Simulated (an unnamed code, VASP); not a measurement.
# SiS3 in VASP and in the unnamed code

```
CELL_PARAMETERS angstrom
4.08035 0.00000 0.00000
0.00000 4.08035 0.00000
0.00000 0.00000 4.08035
ATOMIC_POSITIONS crystal
Si 0.00000 0.00000 0.00000
S 0.00000 0.50000 0.50000
S 0.50000 0.00000 0.50000
S 0.50000 0.50000 0.00000
```

Alike in both runs: functional r2SCAN; k mesh 4 × 4 × 4; occupations gaussian, width 0.1 eV; no spin polarisation.

The unnamed code relaxed the structure, and its values are those at the end. VASP's run is a single point on that final structure, the one shown.

|  | VASP | unnamed code |
| --- | --- | --- |
| version | VASP 6.6.1 | unnamed code |
| potentials or method | VASP PAW PBE potentials, release 64 (Si, S) | scalar-relativistic, plane waves, PAW |
| plane-wave cutoff (eV) | 520 | 500 |
| valence electrons in the cell | 22 | 22 |

The unnamed code gave:

- gap on the k mesh at the Fermi level (eV): none
- pressure (GPa): 0.0

Estimate VASP's values.

gap on the k mesh at the Fermi level (eV): none; pressure (GPa): -0.2.

VASP's potentials were made for PBE, not for r2SCAN. A gap of «none» marks a metal or a gap that the smearing closes.

The k mesh is coarse, so the values compare programs but aren't converged.

How long it took:

|  | VASP | unnamed code |
| --- | --- | --- |
| wall time | not given | 7 s |
| run on | 1 core | 1 thread |
| processor | Intel Xeon 6975P-C (Granite Rapids) | Intel Xeon 6975P-C (Granite Rapids) |
| launch command | `mpirun -np 1 vasp_std > vasp.out` | `dft run input.yaml --threads 1 --pin off --max-ram 2560MiB --backend cpu --events-out ev --progress --plain --runs-dir out` |

Each time is that of a single run on a host shared with other jobs, which can slow it. The unnamed code's time covers its whole relaxation, of 5 steps. The unnamed code was a development build.
